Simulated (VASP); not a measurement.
H, 2 atoms in the cell. The structure is hexagonal, space group P6_3/mmc (No. 194). Conventional cell: a = 5.699 Å, b = 5.699 Å, c = 4.495 Å, α = 90.00°, β = 90.00°, γ = 120.00°. H (site symmetry -6m2) has 8 H at 3.98 to 4.49 Å within 5.2 Å. 

```yaml
Program: VASP 6.6.1
Task: single point
Functional: PBE
Potentials_or_basis: VASP PAW PBE potentials, release 64 (H)
Cutoff: 520 eV
k_mesh: 6 × 6 × 6
Occupations: gaussian, width 0.05 eV
Spin: collinear spin
Starting_moments: "[1.05, 1.05] μB"
Dipole_correction: no
Further_INCAR_settings: ALGO = Normal; EDIFF = 1e-06; NBANDS = 12
```

Potentials or basis: VASP PAW PBE potentials, release 64 (H).

Command:

```console
$ cat potpaw_PBE.64/H/POTCAR > POTCAR
$ mpirun -np 1 vasp_std > vasp.out
```

Hardware: 1 thread of AMD EPYC 9755 128-Core Processor (shared host).

Task: Estimate the wall time of this run.

Result: Run time: 67 s on 1 thread of AMD EPYC 9755 128-Core Processor, with other jobs on the host, peak memory 0.26 GiB. Counts: scf iterations 21, k points 28.
